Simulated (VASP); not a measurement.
# GaSb3 (P6_3/m) in VASP: further runs

The runs below take GaSb3 through single point, with PBE.

Program: VASP 6.6.1. These are calculated values, not measurements. Logs are shortened: lines on timing, memory, paths and dates and some standing lists are left out, and cuts for length are marked.

## (1) The cell of the first run

Symmetry: P6_3/m, No. 176, hexagonal system. The conventional cell has a = 6.627 Å, b = 6.627 Å, c = 5.524 Å, α = 90.00°, β = 90.00°, γ = 120.00°. Within 3.9 Å of Ga (site symmetry -6) lie 12 Sb at 2.81 to 3.82 Å. Within 3.9 Å of Sb (site symmetry m) lie 4 Ga at 2.81 to 3.82 Å and 8 Sb at 3.32 to 3.53 Å.

The cell was generated, and may not be a known phase.

## (2) Single point, PBE

INCAR reads:

```
SYSTEM = GaSb3
  ALGO = Normal
  EDIFF = 1E-6
  ENCUT = 500
  GGA = PE
  GGA_COMPAT = .False.
  ISIF = 2
  ISMEAR = 0
  LASPH = .True.
  LCHARG = .False.
  LREAL = .False.
  LWAVE = .False.
  NBANDS = 38
  NELM = 120
  PREC = Accurate
  SIGMA = 0.1
```

KPOINTS reads:

```
k-points
0
Gamma
  3 3 4
  0 0 0
```

POSCAR reads:

```
GaSb3
1.0
    6.6265772186      0.0000000000      0.0000000000
   -3.3132886093      5.7387842114      0.0000000000
    0.0000000000      0.0000000000      5.5237381389
Ga Sb
2 6
Direct
    0.3333333333      0.6666666667      0.2500000000
    0.6666666667      0.3333333333      0.7500000000
    0.9149019093      0.2374334071      0.2500000000
    0.6774685022      0.9149019093      0.7500000000
    0.7625665929      0.6774685022      0.2500000000
    0.0850980907      0.7625665929      0.7500000000
    0.3225314978      0.0850980907      0.2500000000
    0.2374334071      0.3225314978      0.7500000000
```

Potentials or basis: VASP PAW PBE potentials, release 64 (Ga_d, Sb).

The run is started by

```sh
> cat potpaw_PBE.64/Ga_d/POTCAR potpaw_PBE.64/Sb/POTCAR > POTCAR
> mpirun -np 1 vasp_std > vasp.out
```

OUTCAR:

```text
SYSTEM = GaSb3
   EDIFF = 1E-6
   ENCUT = 500
   GGA = PE
   ISIF = 2
   ISMEAR = 0
   LASPH = .True.
   LREAL = .False.
   NELM = 120
   PREC = Accurate

 ion  position               nearest neighbor table
   1  0.333  0.667  0.250-   7 2.81   3 2.81   5 2.81
   2  0.667  0.333  0.750-   4 2.81   6 2.81   8 2.81
   3  0.915  0.237  0.250-   1 2.81   5 3.32   7 3.32   4 3.36   4 3.36   8 3.36   8 3.36   5 3.53
                             7 3.53
   4  0.677  0.915  0.750-   2 2.81   8 3.32   6 3.32   3 3.36   3 3.36   5 3.36   5 3.36   8 3.53
                             6 3.53
   5  0.763  0.677  0.250-   1 2.81   3 3.32   7 3.32   4 3.36   4 3.36   6 3.36   6 3.36   7 3.53
                             3 3.53
   6  0.085  0.763  0.750-   2 2.81   8 3.32   4 3.32   7 3.36   7 3.36   5 3.36   5 3.36   8 3.53
                             4 3.53
   7  0.323  0.085  0.250-   1 2.81   5 3.32   3 3.32   6 3.36   6 3.36   8 3.36   8 3.36   5 3.53
                             3 3.53
   8  0.237  0.323  0.750-   2 2.81   6 3.32   4 3.32   7 3.36   7 3.36   3 3.36   3 3.36   4 3.53
                             6 3.53

  LATTYP: Found a hexagonal cell.
 ALAT       =     6.6265772186
 C/A-ratio  =     0.8335733451

  Lattice vectors:

 A1 = (   6.6265772186,   0.0000000000,   0.0000000000)
 A2 = (  -3.3132886093,   5.7387842114,   0.0000000000)
 A3 = (   0.0000000000,   0.0000000000,   5.5237381389)

Analysis of symmetry for initial positions (statically):
=====================================================================
 Subroutine PRICEL returns:
 Original cell was already a primitive cell.

 Routine SETGRP: Setting up the symmetry group for a
 hexagonal supercell.

 Subroutine GETGRP returns: Found 12 space group operations
 (whereof  6 operations were pure point group operations)
 out of a pool of 24 trial point group operations.

The static configuration has the point symmetry S_6 .
 The point group associated with its full space group is C_6h.

Analysis of symmetry for dynamics (positions and initial velocities):
=====================================================================
 Subroutine PRICEL returns:
 Original cell was already a primitive cell.

 Routine SETGRP: Setting up the symmetry group for a
 hexagonal supercell.

 Subroutine GETGRP returns: Found 12 space group operations
 (whereof  6 operations were pure point group operations)
 out of a pool of 24 trial point group operations.

The dynamic configuration has the point symmetry S_6 .
 The point group associated with its full space group is C_6h.

 Subroutine INISYM returns: Found 12 space group operations
[... 99 lines left out ...]
   ISIF   =      2    stress and relaxation
   ISYM   =      2    0-nonsym 1-usesym 2-fastsym
   POTIM  = 0.5000    time-step for ionic-motion
   TEBEG  =    0.0;   TEEND  =   0.0 temperature during run
   PSTRESS=    0.0 pullay stress
   NELECT =      56.0000    total number of electrons
   NUPDOWN=      -1.0000    fix difference up-down
   EMIN   =  10.00;   EMAX   =-10.00  energy-range for DOS
   EFERMI =   0.00;   METHOD = LEGACY
   ISMEAR =     0;   SIGMA  =   0.10  broadening in eV -4-tet -1-fermi 0-gaus
   EFERMI_NEDOS =   21; number of points for ismear=-14 and -15
   IALGO  =     38    algorithm
   IMIX   =      4    mixing-type and parameters
     AMIX     =   0.40;   BMIX     =  1.00
     AMIX_MAG =   1.60;   BMIX_MAG =  1.00
  volume/ion in A,a.u.               =      26.26       177.19
  Fermi-wavevector in a.u.,A,eV,Ry     =   1.053635  1.991081 15.104456  1.110146
  Thomas-Fermi vector in A             =   2.188764
   LORBIT       =      0    0 simple, 1 ext, 2 COOP (PROOUT), +10 PAW based schemes
   GGA     = PE    functional components
   LHFCALC =     F    Hartree Fock is set to
   AEXX    =    0.0000 exact exchange contribution
   IVDW    =     0    specifies the selected vdW correction
   LEPSILON=     F    determine dielectric tensor
   LRPA    =     F    only Hartree local field effects (RPA)
 non-spin polarized calculation
 Gauss-broadening in eV      SIGMA  =   0.10
  energy-cutoff  :      500.00
  volume of cell :      210.06
 maximum number of plane-waves:      5340
   NGX = 25   NGY = 25   NGZ = 21

 number of electron      56.0000009 magnetization

 Free energy of the ion-electron system (eV)
  ---------------------------------------------------
  ext. energy  EPLUGINS =         0.00000000
  ---------------------------------------------------
  free energy    TOTEN  =       -29.18171780 eV

  energy without entropy =      -29.13802163  energy(sigma->0) =      -29.15986971

 E-fermi :   7.2178     XC(G=0): -10.1071

 val. band max:        7.2099647739   @ k =   0.3333  -0.0000   0.2500
 cond. band min:       7.2252116224   @ k =   0.3333  -0.0000   0.5000
 fundamental gap:      0.0152468485
 Fermi energy:         7.2178181555

 k-point     1 :       0.0000    0.0000    0.0000
  band No.  band energies     occupation
      1      -7.6155      2.00000
      2      -7.6050      2.00000
      3      -7.5836      2.00000
      4      -7.5836      2.00000
      5      -7.5789      2.00000
      6      -7.5789      2.00000
[... 358 lines left out ...]
     37      10.1515      0.00000
     38      10.1515      0.00000

------------------------ aborting loop because EDIFF is reached ----------------------------------------

  FORCE on cell =-STRESS in cart. coord.  units (eV):
  Direction    XX          YY          ZZ          XY          YZ          ZX
  --------------------------------------------------------------------------------------
  -------------------------------------------------------------------------------------
  Total        1.7761027      1.7761027     -1.9442635     -0.0000001     -0.0000000      0.0000000
  in kB       13.5467908     13.5467908    -14.8293960     -0.0000004     -0.0000000      0.0000000
  external PRESSURE =       4.0880619 kB  Pullay stress =       0.0000000 kB

 VOLUME and BASIS-vectors are now :
 -----------------------------------------------------------------------------
  energy-cutoff  :      500.00
  volume of cell :      210.06
      direct lattice vectors                 reciprocal lattice vectors
     6.626577219  0.000000000  0.000000000     0.150907470  0.087126468  0.000000000
    -3.313288609  5.738784211  0.000000000     0.000000000  0.174252936  0.000000000
     0.000000000  0.000000000  5.523738139     0.000000000  0.000000000  0.181036822

 POSITION                                       TOTAL-FORCE (eV/Angst)
 -----------------------------------------------------------------------------------
     -0.00000      3.82586      1.38093        -0.000000     -0.000000     -0.000000
      3.31329      1.91293      4.14280        -0.000000     -0.000000     -0.000000
      5.27598      1.36258      1.38093         0.077817     -0.110398     -0.000000
      1.45796      5.25042      4.14280         0.134516      0.012193     -0.000000
      2.80856      3.88785      1.38093         0.056699      0.122591     -0.000000
     -1.96269      4.37621      4.14280        -0.077817      0.110398      0.000000
      1.85533      0.48836      1.38093        -0.134516     -0.012193      0.000000
      0.50473      1.85094      4.14280        -0.056699     -0.122591      0.000000
 -----------------------------------------------------------------------------------
    total drift:                               -0.000000      0.000000      0.000000

  FREE ENERGIE OF THE ION-ELECTRON SYSTEM (eV)
  ---------------------------------------------------
  free  energy   TOTEN  =       -29.1817177988 eV

  energy  without entropy=      -29.1380216260  energy(sigma->0) =      -29.15986971
```

Wall time 1.9 min (1 thread of Intel Xeon 8481C, shared host); peak memory 0.31 GiB.

Results:

```yaml
Free_energy: -29.1817 eV
Pressure: 0.4 GPa
Largest_force: 0.135 eV/Å
Band_gap_on_the_k_mesh: zero (bands 28 and 29 overlap by 2.28 eV)
```

Forces on the atoms (eV/Å):
```
Ga   0.000  0.000  0.000
Ga   0.000  0.000  0.000
Sb   0.078 -0.110  0.000
Sb   0.135  0.012  0.000
Sb   0.057  0.123  0.000
Sb  -0.078  0.110  0.000
Sb  -0.135 -0.012  0.000
Sb  -0.057 -0.123  0.000
```

Levels at points of the mesh, in eV from the Fermi level:
| k point | band 25 | band 26 | band 27 | band 28 | band 29 | band 30 | band 31 | band 32 |
| --- | --- | --- | --- | --- | --- | --- | --- | --- |
| (0.00, 0.00, 0.00) | -2.33 | -1.85 | -1.85 | 0.11 | 0.11 | 0.26 | 1.38 | 1.91 |
| (0.00, 0.00, 0.50) | -0.52 | -0.52 | 2.07 | 2.07 | 2.07 | 2.07 | 2.71 | 2.71 |

Caveat: the k points lie up to 0.36 Å⁻¹ apart, too coarse for converged energies and pressures of a metal; spin-orbit coupling is left out, which moves the levels of the heavy elements.

## (3) Single point, PBE

INCAR reads:

```
SYSTEM = GaSb3
PREC = Accurate
ENCUT = 500
EDIFF = 1E-6
ISMEAR = 0
SIGMA = 0.2
LREAL = .False.
LASPH = .True.
NELM = 120
ALGO = Normal
ISIF = 2
LWAVE = .False.
LCHARG = .True.
GGA = PE
LELF = .True.
LVHAR = .True.
NBANDS = 38
GGA_COMPAT = .False.
```

KPOINTS reads:

```
Automatic mesh
0
Gamma
  3 3 3
  0 0 0
```

POSCAR reads:

```
GaSb3
1.0
    6.6265772186     -0.0000000030      0.0000000000
   -3.3132886067      5.7387842129      0.0000000000
    0.0000000000      0.0000000000      5.5237381389
Ga Sb
2 6
Direct
    0.3333333333      0.6666666667      0.2500000000
    0.6666666667      0.3333333333      0.7500000000
   -0.0850980907      0.2374334071      0.2500000000
    0.6774685022     -0.0850980907      0.7500000000
    0.7625665929      0.6774685022      0.2500000000
    1.0850980907      0.7625665929      0.7500000000
    0.3225314978      1.0850980907      0.2500000000
    0.2374334071      0.3225314978      0.7500000000
```

Potentials or basis: VASP PAW PBE potentials, release 64 (Ga_d, Sb).

The run is started by

```sh
> cat potpaw_PBE.64/Ga_d/POTCAR potpaw_PBE.64/Sb/POTCAR > POTCAR
> mpirun -np 1 vasp_std > vasp.out
```

OUTCAR:

```text
SYSTEM = GaSb3
   PREC = Accurate
   ENCUT = 500
   EDIFF = 1E-6
   ISMEAR = 0
   LREAL = .False.
   LASPH = .True.
   NELM = 120
   ISIF = 2
   GGA = PE

 ion  position               nearest neighbor table
   1  0.333  0.667  0.250-   7 2.81   3 2.81   5 2.81
   2  0.667  0.333  0.750-   4 2.81   6 2.81   8 2.81
   3  0.915  0.237  0.250-   1 2.81   5 3.32   7 3.32   4 3.36   4 3.36   8 3.36   8 3.36   5 3.53
                             7 3.53
   4  0.677  0.915  0.750-   2 2.81   8 3.32   6 3.32   3 3.36   3 3.36   5 3.36   5 3.36   8 3.53
                             6 3.53
   5  0.763  0.677  0.250-   1 2.81   3 3.32   7 3.32   4 3.36   4 3.36   6 3.36   6 3.36   7 3.53
[... 447 lines left out ...]
  in kB       -1.9296272     -1.9296272     -2.3117217     -0.0000006      0.0000000      0.0000000
  external PRESSURE =      -2.0569921 kB  Pullay stress =       0.0000000 kB

 VOLUME and BASIS-vectors are now :
 -----------------------------------------------------------------------------
  energy-cutoff  :      500.00
  volume of cell :      210.06
      direct lattice vectors                 reciprocal lattice vectors
     6.626577219 -0.000000003  0.000000000     0.150907470  0.087126468  0.000000000
    -3.313288607  5.738784213  0.000000000     0.000000000  0.174252936  0.000000000
     0.000000000  0.000000000  5.523738139     0.000000000  0.000000000  0.181036822

 POSITION                                       TOTAL-FORCE (eV/Angst)
 -----------------------------------------------------------------------------------
      0.00000      3.82586      1.38093         0.000000      0.000000     -0.000000
      3.31329      1.91293      4.14280         0.000000      0.000000      0.000000
      5.27598      1.36258      1.38093        -0.012010     -0.006469     -0.000000
      1.45796      5.25042      4.14280        -0.000403     -0.013636      0.000000
      2.80856      3.88785      1.38093         0.011607     -0.007167      0.000000
     -1.96269      4.37621      4.14280         0.012010      0.006469     -0.000000
      1.85533      0.48836      1.38093         0.000403      0.013636     -0.000000
      0.50473      1.85094      4.14280        -0.011607      0.007167     -0.000000
 -----------------------------------------------------------------------------------
    total drift:                                0.000000     -0.000000      0.000000

  FREE ENERGIE OF THE ION-ELECTRON SYSTEM (eV)
  ---------------------------------------------------
  free  energy   TOTEN  =       -29.3325041245 eV

  energy  without entropy=      -29.3112604288  energy(sigma->0) =      -29.32188228
```

It took 40 s on 1 thread of Intel Xeon 8481C, shared host; peak memory 0.3 GiB.

Results:

```
Free energy            : -29.3325 eV
Pressure               : -0.2 GPa
Largest force          : 0.014 eV/Å
Band gap on the k mesh : zero (bands 28 and 29 overlap by 1.79 eV)
```

Forces in eV/Å, atoms in the order of the input:
```
Ga   0.000  0.000  0.000
Ga   0.000  0.000  0.000
Sb  -0.012 -0.006  0.000
Sb   0.000 -0.014  0.000
Sb   0.012 -0.007  0.000
Sb   0.012  0.006  0.000
Sb   0.000  0.014  0.000
Sb  -0.012  0.007  0.000
```

Caveat: the k points lie up to 0.38 Å⁻¹ apart, too coarse for converged energies and pressures of a metal; spin-orbit coupling is left out, which moves the levels of the heavy elements.

The gap in the log of VASP goes by the Fermi energy; the results here count the filled bands.